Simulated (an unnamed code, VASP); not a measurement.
Ru in VASP and in the unnamed code

```xyz
2
Lattice="2.6743 0.0000 0.0000 -1.3372 2.3160 0.0000 0.0000 0.0000 4.2260" Properties=species:S:1:pos:R:3 pbc="T T T"
Ru    0.0000    1.5440    1.0565
Ru    1.3372    0.7720    3.1695
```

Alike in both runs: functional LDA; k mesh 15 × 15 × 8; occupations gaussian, width 0.1 eV; no spin polarisation.

The unnamed code relaxed the structure, and its values are those at the end. VASP's run is a single point on that final structure, the one shown.

|  | VASP | unnamed code |
| --- | --- | --- |
| version | VASP 6.6.1 | unnamed code |
| potentials or method | VASP PAW LDA potentials, release 64 (Ru_pv), cutoff 520 eV | scalar-relativistic, plane waves, PAW |
| valence electrons in the cell | 28 | 32 |

VASP gave:

* gap on the k mesh at the Fermi level (eV): none
* pressure (GPa): 0.9

**Question.** Which values does the unnamed code return?

**Answer.** gap on the k mesh at the Fermi level (eV): none; pressure (GPa): 0.0.

LDA's correlation is that of Perdew and Zunger in VASP and of Perdew and Wang (1992) in the unnamed code. A gap of «none» marks a metal or a gap that the smearing closes. VASP's potentials hold 28 valence electrons a cell and the unnamed code's 32, so a difference there can come from the potentials and not from the codes.

Cost of the runs:

|  | VASP | unnamed code |
| --- | --- | --- |
| wall time | not given | 3.9 s |
| run on | 1 core | 4 threads |
| processor | AMD EPYC 9R45 (Zen 5) | Arm Neoverse V2 |
| launch command | `mpirun -np 1 vasp_std > vasp.out` | `dft run input.yaml --threads 4 --pin off --max-ram 10240MiB --backend cpu --events-out ev --progress --plain --runs-dir out` |

Each run was timed once on a shared host, so it is rough. The unnamed code's time covers its whole relaxation, of 4 steps. The unnamed code was a development build.
